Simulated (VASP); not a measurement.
# CoSi2 (Cm) in VASP: single point with PBEsol

Aim: the single point of CoSi2 with PBEsol.

Program: VASP 6.6.1. These are calculated values, not measurements. Logs are shortened: lines on timing, memory, paths and dates and some standing lists are left out, and cuts for length are marked.

## Step 1: The cell of the first run

It takes space group Cm (No. 8, monoclinic). The conventional cell has a = 6.506 Å, b = 3.757 Å, c = 3.757 Å, α = 90.00°, β = 125.26°, γ = 90.00°. Within 2.7 Å of Co (site symmetry m) lie 8 Si at 2.05 to 2.57 Å. Si (site symmetry m) has 4 Co at 2.05 to 2.57 Å and 4 Si at 2.44 to 2.68 Å within 2.7 Å. Si (site symmetry m) has 4 Co at 2.30 Å and 6 Si at 2.44 to 2.89 Å within 3.0 Å.

## Step 2: Single point, PBEsol (atom 2 (Si) moved by (-0.225, -0.225) A along x and y)

File INCAR:

```
PREC = Accurate
ENCUT = 520
EDIFF = 1E-6
ISMEAR = 0
SIGMA = 0.15
LREAL = F
LASPH = T
NELM = 80
ALGO = Fast
ISIF = 2
LWAVE = F
LCHARG = T
GGA = PS
LELF = T
LVHAR = T
NBANDS = 16
```

File KPOINTS:

```
regular mesh
0
Gamma
  16 16 16
```

File POSCAR:

```
CoSi2
1.0
    0.0000000000      2.6562539604      2.6562539604
    2.6562539604      0.0000000000      2.6562539604
    2.6562539604      2.6562539604      0.0000000000
Co Si
1 2
Direct
    0.0000000000      0.0000000000      0.0000000000
    0.2500000000      0.2500000000      0.1652942439
    0.7500000000      0.7500000000      0.7500000000
```

Potentials or basis: VASP PAW PBE potentials, release 64 (Co, Si).

The run is started by

```
$ cat potpaw_PBE.64/Co/POTCAR potpaw_PBE.64/Si/POTCAR > POTCAR
$ mpirun -np 1 vasp_std > vasp.out
```

OUTCAR:

```text
PREC = Accurate
   ENCUT = 520
   EDIFF = 1E-6
   ISMEAR = 0
   LREAL = F
   LASPH = T
   NELM = 80
   ISIF = 2
   GGA = PS

 ion  position               nearest neighbor table
   1  0.000  0.000  0.000-   2 2.05   3 2.30   3 2.30   3 2.30   3 2.30   2 2.32   2 2.32   2 2.57

   2  0.250  0.250  0.165-   1 2.05   1 2.32   1 2.32   3 2.44   3 2.44   1 2.57   3 2.68   3 2.68
                             3 2.89   3 2.89
   3  0.750  0.750  0.750-   1 2.30   1 2.30   1 2.30   1 2.30   2 2.44   2 2.44   2 2.68   2 2.68
                             2 2.89   2 2.89

  LATTYP: Found a face centered cubic cell.
 ALAT       =     5.3125079208

  Lattice vectors:

 A1 = (   0.0000000000,   2.6562539604,   2.6562539604)
 A2 = (   2.6562539604,   0.0000000000,   2.6562539604)
 A3 = (   2.6562539604,   2.6562539604,   0.0000000000)

Analysis of symmetry for initial positions (statically):
=====================================================================
 Subroutine PRICEL returns:
 Original cell was already a primitive cell.

 Routine SETGRP: Setting up the symmetry group for a
 face centered cubic supercell.

 Subroutine GETGRP returns: Found  2 space group operations
 (whereof  2 operations were pure point group operations)
 out of a pool of 48 trial point group operations.

The static configuration has the point symmetry C_1h.

Analysis of symmetry for dynamics (positions and initial velocities):
=====================================================================
 Subroutine PRICEL returns:
 Original cell was already a primitive cell.

 Routine SETGRP: Setting up the symmetry group for a
 face centered cubic supercell.

 Subroutine GETGRP returns: Found  2 space group operations
 (whereof  2 operations were pure point group operations)
 out of a pool of 48 trial point group operations.

The dynamic configuration has the point symmetry C_1h.

 Subroutine INISYM returns: Found  2 space group operations
 (whereof  2 operations are pure point group operations),
 and found     1 'primitive' translations

----------------------------------------------------------------------------------------

                                     Primitive cell

  volume of cell :      37.4834

  direct lattice vectors                    reciprocal lattice vectors
     0.000000000  2.656253960  2.656253960    -0.188235013  0.188235013  0.188235013
     2.656253960  0.000000000  2.656253960     0.188235013 -0.188235013  0.188235013
     2.656253960  2.656253960  0.000000000     0.188235013  0.188235013 -0.188235013

  length of vectors
     3.756510376  3.756510376  3.756510376     0.326032607  0.326032607  0.326032607

  position of ions in fractional coordinates (direct lattice)
     0.000000000  0.000000000  0.000000000
     0.250000000  0.250000000  0.165294244
     0.750000000  0.750000000  0.750000000

  ion indices of the primitive-cell ions
   primitive index   ion index
                 1           1
                 2           2
                 3           3

----------------------------------------------------------------------------------------

 KPOINTS: regular mesh

Automatic generation of k-mesh.
 Grid dimensions read from file:
 generate k-points for:   16   16   16

 Generating k-lattice:

  Cartesian coordinates                     Fractional coordinates (reciprocal lattice)
    -0.011764688  0.011764688  0.011764688     0.062500000  0.000000000  0.000000000
     0.011764688 -0.011764688  0.011764688     0.000000000  0.062500000  0.000000000
     0.011764688  0.011764688 -0.011764688     0.000000000  0.000000000  0.062500000

  Length of vectors
     0.020377038  0.020377038  0.020377038

  Shift w.r.t. Gamma in fractional coordinates (k-lattice)
     0.000000000  0.000000000  0.000000000

 Subroutine IBZKPT returns following result:
 ===========================================

 Found   1098 irreducible k-points:

 Following reciprocal coordinates:
            Coordinates               Weight
  0.000000  0.000000  0.000000      1.000000
  0.062500  0.000000  0.000000      4.000000
  0.000000  0.000000  0.062500      2.000000
  0.062500  0.062500  0.062500      2.000000
  0.125000  0.000000  0.000000      4.000000
  0.000000  0.000000  0.125000      2.000000
[... 16 lines left out ...]
  0.500000  0.000000  0.000000      2.000000
  0.000000  0.000000  0.500000      1.000000
 [... further k-points ...]
   k-points           NKPTS =   1098   k-points in BZ     NKDIM =   1098   number of bands    NBANDS=     16
   number of dos      NEDOS =    301   number of ions     NIONS =      3
   total plane-waves  NPLWV =  21952
   dimension x,y,z NGX =    28 NGY =   28 NGZ =   28
   dimension x,y,z NGXF=    56 NGYF=   56 NGZF=   56
   ions per type =               1   2
   NGX,Y,Z   is equivalent  to a cutoff of  12.39, 12.39, 12.39 a.u.
   NGXF,Y,Z  is equivalent  to a cutoff of  24.78, 24.78, 24.78 a.u.
 SYSTEM =  unknown system
   PREC   = accura    normal or accurate (medium, high low for compatibility)
   ISTART =      0    job   : 0-new  1-cont  2-samecut
   ICHARG =      2    charge: 1-file 2-atom 10-const
   ISPIN  =      1    spin polarized calculation?
   LNONCOLLINEAR =      F non collinear calculations
   LSORBIT =      F    spin-orbit coupling
   LASPH  =      T    aspherical Exc in radial PAW
   ENCUT  =  520.0 eV  38.22 Ry    6.18 a.u.   6.98  6.98  6.98*2*pi/ulx,y,z
   NELM   =     80;   NELMIN=  2; NELMDL= -5     # of ELM steps
   EDIFF  = 0.1E-05   stopping-criterion for ELM
   LREAL  =      F    real-space projection
   EDIFFG = 0.1E-04   stopping-criterion for IOM
   NSW    =      0    number of steps for IOM
   IBRION =     -1    ionic relax: 0-MD 1-quasi-New 2-CG
   NFREE  =      0    steps in history (QN), initial steepest desc. (CG)
   ISIF   =      2    stress and relaxation
   ISYM   =      2    0-nonsym 1-usesym 2-fastsym
   POTIM  = 0.5000    time-step for ionic-motion
   TEBEG  =    0.0;   TEEND  =   0.0 temperature during run
   PSTRESS=    0.0 pullay stress
   NELECT =      17.0000    total number of electrons
   NUPDOWN=      -1.0000    fix difference up-down
   EMIN   =  10.00;   EMAX   =-10.00  energy-range for DOS
   EFERMI =   0.00;   METHOD = LEGACY
   ISMEAR =     0;   SIGMA  =   0.15  broadening in eV -4-tet -1-fermi 0-gaus
   EFERMI_NEDOS =   21; number of points for ismear=-14 and -15
   IALGO  =     68    algorithm
   IMIX   =      4    mixing-type and parameters
     AMIX     =   0.40;   BMIX     =  1.00
     AMIX_MAG =   1.60;   BMIX_MAG =  1.00
  volume/ion in A,a.u.               =      12.49        84.32
  Fermi-wavevector in a.u.,A,eV,Ry     =   1.257800  2.376897 21.525240  1.582061
  Thomas-Fermi vector in A             =   2.391441
   LORBIT       =      0    0 simple, 1 ext, 2 COOP (PROOUT), +10 PAW based schemes
   GGA     = PS    functional components
   LHFCALC =     F    Hartree Fock is set to
   AEXX    =    0.0000 exact exchange contribution
   IVDW    =     0    specifies the selected vdW correction
   LEPSILON=     F    determine dielectric tensor
   LRPA    =     F    only Hartree local field effects (RPA)
 non-spin polarized calculation
 RMM-DIIS sequential band-by-band and
 Gauss-broadening in eV      SIGMA  =   0.15
  energy-cutoff  :      520.00
  volume of cell :       37.48
 maximum number of plane-waves:      1036
   NGX = 13   NGY = 13   NGZ = 13

 number of electron      17.0000005 magnetization

 Free energy of the ion-electron system (eV)
  ---------------------------------------------------
  ext. energy  EPLUGINS =         0.00000000
  ---------------------------------------------------
  free energy    TOTEN  =       -20.49402765 eV

  energy without entropy =      -20.48243956  energy(sigma->0) =      -20.48823361

 E-fermi :  10.3971     XC(G=0): -11.9486

 val. band max:       10.3949209225   @ k =   0.0625   0.0625   0.3125
 cond. band min:      10.3983767077   @ k =   0.5000   0.1250   0.0000
 fundamental gap:      0.0034557853
 Fermi energy:        10.3971046727

 k-point     1 :       0.0000    0.0000    0.0000
  band No.  band energies     occupation
      1      -3.0572      2.00000
      2       5.9075      2.00000
      3       5.9719      2.00000
      4       6.3385      2.00000
      5       8.2734      2.00000
      6       8.3883      2.00000
[... 8 lines left out ...]
     15      16.2512      0.00000
     16      17.2655      0.00000

 k-point     2 :       0.0625    0.0000    0.0000
  band No.  band energies     occupation
      1      -2.9969      2.00000
      2       5.7952      2.00000
      3       5.9941      2.00000
      4       6.3269      2.00000
      5       8.2555      2.00000
      6       8.3671      2.00000
[... 8 lines left out ...]
     15      16.1108      0.00000
     16      17.0227      0.00000

 k-point     3 :       0.0000    0.0000    0.0625
  band No.  band energies     occupation
      1      -2.9994      2.00000
      2       5.9130      2.00000
      3       5.9601      2.00000
      4       6.2163      2.00000
      5       8.2603      2.00000
      6       8.3815      2.00000
[... 8 lines left out ...]
     15      16.2956      0.00000
     16      17.0697      0.00000

 k-point     4 :       0.0625    0.0625    0.0625
  band No.  band energies     occupation
      1      -2.9959      2.00000
      2       5.8461      2.00000
      3       5.9413      2.00000
      4       6.3651      2.00000
      5       8.2405      2.00000
      6       8.3604      2.00000
[... 8 lines left out ...]
     15      15.9803      0.00000
     16      17.1678      0.00000

 k-point     5 :       0.1250    0.0000    0.0000
  band No.  band energies     occupation
      1      -2.8166      2.00000
      2       5.4291      2.00000
      3       6.0753      2.00000
      4       6.3254      2.00000
      5       8.2098      2.00000
      6       8.3166      2.00000
[... 8 lines left out ...]
     15      16.0358      0.00000
     16      16.7540      0.00000

 k-point     6 :       0.0000    0.0000    0.1250
  band No.  band energies     occupation
      1      -2.8269      2.00000
      2       5.6944      2.00000
      3       5.9272      2.00000
      4       6.1093      2.00000
      5       8.2290      2.00000
      6       8.3693      2.00000
[... 8 lines left out ...]
     15      16.4886      0.00000
     16      17.0375      0.00000

 k-point     7 :       0.1250    0.1250    0.1250
  band No.  band energies     occupation
      1      -2.8127      2.00000
      2       5.4879      2.00000
      3       6.0414      2.00000
      4       6.4415      2.00000
      5       8.1552      2.00000
      6       8.2841      2.00000
[... 8 lines left out ...]
     15      15.6966      0.00000
     16      17.0648      0.00000

 k-point     8 :       0.1875    0.0000    0.0000
  band No.  band energies     occupation
      1      -2.5184      2.00000
      2       4.8456      2.00000
      3       6.2061      2.00000
      4       6.3409      2.00000
      5       8.1508      2.00000
      6       8.2727      2.00000
[... 8 lines left out ...]
     15      16.6848      0.00000
     16      17.0677      0.00000

 k-point     9 :       0.0000    0.0000    0.1875
  band No.  band energies     occupation
      1      -2.5429      2.00000
      2       5.0912      2.00000
      3       5.9436      2.00000
      4       6.1595      2.00000
      5       8.1995      2.00000
      6       8.3714      2.00000
[... 8 lines left out ...]
     15      16.8035      0.00000
     16      17.5403      0.00000
[... 172 lines left out ...]
 k-point    19 :       0.3750    0.3750    0.3750
  band No.  band energies     occupation
      1      -0.9336      2.00000
      2       2.5099      2.00000
      3       6.8383      2.00000
      4       6.9053      2.00000
      5       7.6764      2.00000
      6       8.0183      2.00000
[... 8 lines left out ...]
     15      19.2384      0.00000
     16      19.6863      0.00000

 k-point    20 :       0.4375    0.0000    0.0000
  band No.  band energies     occupation
      1      -0.2635      2.00000
      2       1.4980      2.00000
      3       6.3108      2.00000
      4       6.8516      2.00000
      5       7.9523      2.00000
      6       8.3590      2.00000
[... 8 lines left out ...]
     15      20.2440      0.00000
     16      20.8700      0.00000

 k-point    21 :       0.0000    0.0000    0.4375
  band No.  band energies     occupation
      1      -0.5818      2.00000
      2       1.9477      2.00000
      3       5.9447      2.00000
      4       6.3981      2.00000
      5       8.4432      2.00000
      6       8.6779      2.00000
[... 8 lines left out ...]
     15      19.8417      0.00000
     16      21.1603      0.00000

 k-point    22 :       0.4375    0.4375    0.4375
  band No.  band energies     occupation
      1      -0.2363      2.00000
      2       1.6381      2.00000
      3       6.8521      2.00000
      4       7.0651      2.00000
      5       7.4334      2.00000
      6       8.1747      2.00000
[... 8 lines left out ...]
     15      20.3952      0.00000
     16      20.5339      0.00000

 k-point    23 :       0.5000    0.0000    0.0000
  band No.  band energies     occupation
      1       0.3027      2.00000
      2       0.8704      2.00000
      3       6.3039      2.00000
      4       6.8917      2.00000
      5       7.9005      2.00000
      6       8.4192      2.00000
[... 8 lines left out ...]
     15      21.0766      0.00000
     16      21.5299      0.00000

 k-point    24 :       0.0000    0.0000    0.5000
  band No.  band energies     occupation
      1      -0.3025      2.00000
      2       1.6046      2.00000
      3       5.9416      2.00000
      4       6.4085      2.00000
      5       8.4701      2.00000
      6       8.6467      2.00000
[... 8 lines left out ...]
     15      20.3312      0.00000
     16      22.0643      0.00000

 [... further k-points ...]
[... 5 lines left out ...]
  --------------------------------------------------------------------------------------
  -------------------------------------------------------------------------------------
  Total        1.7039345      1.7039345      1.3538058      0.9126805      2.3522979      2.3522979
  in kB       72.8324131     72.8324131     57.8666275     39.0113120    100.5458422    100.5458418
  external PRESSURE =      67.8438179 kB  Pullay stress =       0.0000000 kB

 VOLUME and BASIS-vectors are now :
 -----------------------------------------------------------------------------
  energy-cutoff  :      520.00
  volume of cell :       37.48
      direct lattice vectors                 reciprocal lattice vectors
     0.000000000  2.656253960  2.656253960    -0.188235013  0.188235013  0.188235013
     2.656253960  0.000000000  2.656253960     0.188235013 -0.188235013  0.188235013
     2.656253960  2.656253960  0.000000000     0.188235013  0.188235013 -0.188235013

 POSITION                                       TOTAL-FORCE (eV/Angst)
 -----------------------------------------------------------------------------------
      0.00000      0.00000      0.00000        -1.624789     -1.624789     -1.224685
      1.10313      1.10313      1.32813         2.330152      2.330152      1.206508
      3.98438      3.98438      3.98438        -0.705364     -0.705364      0.018178
 -----------------------------------------------------------------------------------
    total drift:                                0.000047      0.000047      0.000071

  FREE ENERGIE OF THE ION-ELECTRON SYSTEM (eV)
  ---------------------------------------------------
  free  energy   TOTEN  =       -20.4940276503 eV

  energy  without entropy=      -20.4824395608  energy(sigma->0) =      -20.48823361
```

Run time: 11 min. Hardware: 1 thread of Oxide Virtual Turin-like, shared host; peak memory 0.65 GiB.

What came out:

```yaml
Free_energy: -20.4940 eV
Pressure: 6.8 GPa
Largest_force: 3.509 eV/Å
Band_gap_on_the_k_mesh: zero (an odd number of electrons rules out a gap without spin polarisation)
```

Forces on the atoms (eV/Å):
```
Co  -1.625 -1.625 -1.225
Si   2.330  2.330  1.207
Si  -0.705 -0.705  0.018
```

Levels at points of the mesh, in eV from the Fermi level:
| k point | band 6 | band 7 | band 8 | band 9 | band 10 | band 11 | band 12 | band 13 |
| --- | --- | --- | --- | --- | --- | --- | --- | --- |
| (0.00, 0.00, 0.00) | -2.01 | 0.84 | 2.46 | 2.93 | 3.22 | 3.32 | 3.54 | 3.83 |
| (0.50, 0.00, 0.00) | -1.98 | -1.67 | -1.15 | 0.49 | 2.15 | 3.22 | 4.13 | 4.31 |
| (0.00, 0.00, 0.50) | -1.75 | -1.59 | -0.55 | 0.35 | 2.06 | 2.93 | 3.60 | 4.42 |
| (0.50, 0.50, 0.50) | -2.04 | -1.99 | -1.53 | -0.29 | 2.80 | 3.52 | 3.94 | 4.54 |
| (0.50, 0.50, 0.00) | -2.70 | -2.19 | -1.69 | -1.44 | 1.56 | 2.65 | 8.59 | 9.80 |
| (0.00, 0.50, 0.50) | -2.53 | -2.07 | -1.74 | -1.49 | 1.51 | 2.72 | 8.67 | 9.75 |

Caveat: the cell differs from its parent crystal (atom 2 (Si) moved by (-0.225, -0.225) A along x and y); the cell stands under pressure; the PAW data sets were made with another functional, which shifts forces and pressure a little; the run has no spin polarisation.
